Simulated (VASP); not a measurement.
Write the native input for VASP 6.6.1 that does the following.

```
Task                   : single point
Functional             : PBEsol
Potentials or basis    : VASP PAW PBE potentials, release 64 (Mo_sv, Li_sv)
Cutoff                 : 520 eV
k mesh                 : 3 × 3 × 3
Occupations            : gaussian, width 0.05 eV
Spin                   : no spin polarisation
Dipole correction      : no
Further INCAR settings : LREAL = Auto; ALGO = Normal; EDIFF = 1e-06; NBANDS = 128
```

The structure of LiMo16 (a cell with a defect) lies in POSCAR:

```
LiMo16
1.0
    6.3000000000      0.0000000000      0.0000000000
    0.0000000000      6.3000000000      0.0000000000
    0.0000000000      0.0000000000      6.3000000000
Mo Li
16 1
Direct
   -0.0070980785      0.0000034876     -0.0002217103
    0.4929217158      0.0000039656      0.0027708512
   -0.0070920065      0.5000033566      0.0027785281
   -0.0071579196      0.0000036339      0.5003332790
    0.2350632456      0.2421881244      0.2500622939
    0.4928822058      0.5000027667     -0.0633804309
    0.4928478977      0.0000029721      0.4973179731
    0.7506844245      0.2421814700      0.2501423110
   -0.0071437118      0.5000036251      0.4973067660
    0.2350632971      0.7578191855      0.2500632704
    0.2312971377      0.2384410109      0.7500770190
    0.4928638616      0.5000033558      0.5634523866
    0.7506851399      0.7578264866      0.2501445204
    0.7544398639      0.2384273005      0.7500803261
    0.2312972135      0.7615661825      0.7500767593
    0.7544393181      0.7615793701      0.7500809331
    0.4929197952      0.5000043059      0.2500125240
```

These files were run (other wordings do the same):

INCAR

```
PREC = Accurate
ENCUT = 520
EDIFF = 1E-6
ISMEAR = 0
SIGMA = 0.05
LREAL = Auto
LASPH = T
NELM = 100
ALGO = Normal
ISIF = 2
LWAVE = F
LCHARG = F
GGA = PS
NBANDS = 128
```

KPOINTS

```
regular mesh
0
Gamma
  3 3 3
```

Potentials or basis: VASP PAW PBE potentials, release 64 (Mo_sv, Li_sv).

Run with:

```bash
$ cat potpaw_PBE.64/Mo_sv/POTCAR potpaw_PBE.64/Li_sv/POTCAR > POTCAR
$ mpirun -np 1 vasp_std > vasp.out
```

It gave:

```yaml
Largest_force: 0.043 eV/Å
Band_gap_on_the_k_mesh: zero (an odd number of electrons rules out a gap without spin polarisation)
```

Caveat: the PAW data sets were made with another functional, which shifts forces and pressure a little.

It took 15 min on 1 thread of Intel(R) Xeon(R) Processor (Emerald Rapids) (shared host), peak memory 0.45 GiB.
